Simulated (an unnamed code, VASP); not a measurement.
**La4HfO in VASP and in the unnamed code**

```xyz
6
Lattice="0.0000 4.8248 4.8248 4.8248 0.0000 4.8248 4.8248 4.8248 0.0000" Properties=species:S:1:pos:R:3 pbc="T T T"
La    5.9263    3.7233    5.9263
La    3.7233    3.7233    3.7233
La    3.7233    5.9263    5.9263
La    5.9263    5.9263    3.7233
Hf    0.0000    0.0000    0.0000
O     2.4124    2.4124    2.4124
```

Alike in both runs: functional PBE; k mesh 8 × 8 × 8; occupations gaussian, width 0.1 eV; no spin polarisation.

The unnamed code relaxed the structure, and its values are those at the end. VASP's run is a single point on that final structure, the one shown.

|  | VASP | unnamed code |
| --- | --- | --- |
| version | VASP 6.6.1 | unnamed code |
| potentials or method | VASP PAW PBE potentials, release 64 (La, Hf_pv, O) | scalar-relativistic, plane waves, PAW |
| plane-wave cutoff (eV) | 520 | 420 |
| valence electrons in the cell | 60 | 76 |

```csv
,VASP,unnamed code,unnamed code less VASP
gap on the k mesh at the Fermi level (eV),none,none,-
pressure (GPa),-0.1,0.0,+0.07
rms of the force components (eV/Å),0.012,0.002,-0.0100
```

A gap of «none» marks a metal or a gap that the smearing closes. VASP's potentials hold 60 valence electrons a cell and the unnamed code's 76, so a difference there can come from the potentials and not from the codes.

Spin-orbit coupling is off throughout.

Time and hardware:

- unnamed code: 43 s of wall time on 1 thread of an AMD EPYC 9R45 (Zen 5), started by `dft run input.yaml --threads 1 --pin off --max-ram 2560MiB --backend cpu --events-out ev --progress --plain --runs-dir out`.

Each run was timed once on a shared host, so it is rough. The unnamed code's time covers its whole relaxation, of 3 steps. The unnamed code was a development build. These times show the scale of the cost.
